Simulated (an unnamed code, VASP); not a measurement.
## Two plane-wave programs on Zn

INCAR

```
PREC = Accurate
ENCUT = 520
EDIFF = 1E-6
ISMEAR = -1
SIGMA = 0.1
LREAL = F
LASPH = T
NELM = 100
ALGO = Normal
ISIF = 2
LWAVE = F
LCHARG = F
NBANDS = 19
```

KPOINTS

```
Automatic mesh
0
Gamma
  23 23 11
```

Contents of POSCAR:

```
Zn
1.0
    2.5005000937      0.0000000000      0.0000000000
   -1.2502500468      2.1654966033      0.0000000000
    0.0000000000      0.0000000000      4.6063663196
Zn
2
Direct
    0.3333333333      0.6666666667      0.2500000000
    0.6666666667      0.3333333333      0.7500000000
```

Input for the unnamed code:

```yaml
crystal:
  lattice:
    - [2.5005000883, 0.0, 0.0]
    - [-1.2502500441, 2.1654965986, 0.0]
    - [0.0, 0.0, 4.6063663363]
  atoms:
    - { symbol: Zn, position: [0.3333333333, 0.6666666667, 0.25] }
    - { symbol: Zn, position: [0.6666666667, 0.3333333333, 0.75] }
hamiltonian:
  xc: lda
  pseudopotentials:
    kind: paw
    paw:
      Zn: "pseudopotentials/Zn.paw"
basis:
  ecutwfc: 420
  fft_grid_basis: typed
kpoints:
  mp_grid: { grid: [23, 23, 11], shift: [0, 0, 0] }
magnetization:
  spin_polarized: false
scf:
  occupations: { method: fermi_dirac, width: 0.1 }
output:
  stress: true
```

Alike in both runs: task single point; functional LDA; k mesh 23 × 23 × 11; occupations fermi-dirac, width 0.1 eV; no spin polarisation.

|  | VASP | unnamed code |
| --- | --- | --- |
| version | VASP 6.6.1 | unnamed code |
| potentials or method | VASP PAW LDA potentials, release 64 (Zn), cutoff 520 eV | plane waves (420 eV) with PAW, scalar-relativistic |
| valence electrons in the cell | 24 | 24 |

```tsv
	VASP	unnamed code	unnamed code less VASP
pressure (GPa)	11.9	11.0	-0.93
traceless stress, the component that is largest in VASP (GPa)	-3.24	-2.95	+0.288
```

LDA's correlation is that of Perdew and Zunger in VASP and of Perdew and Wang (1992) in the unnamed code.
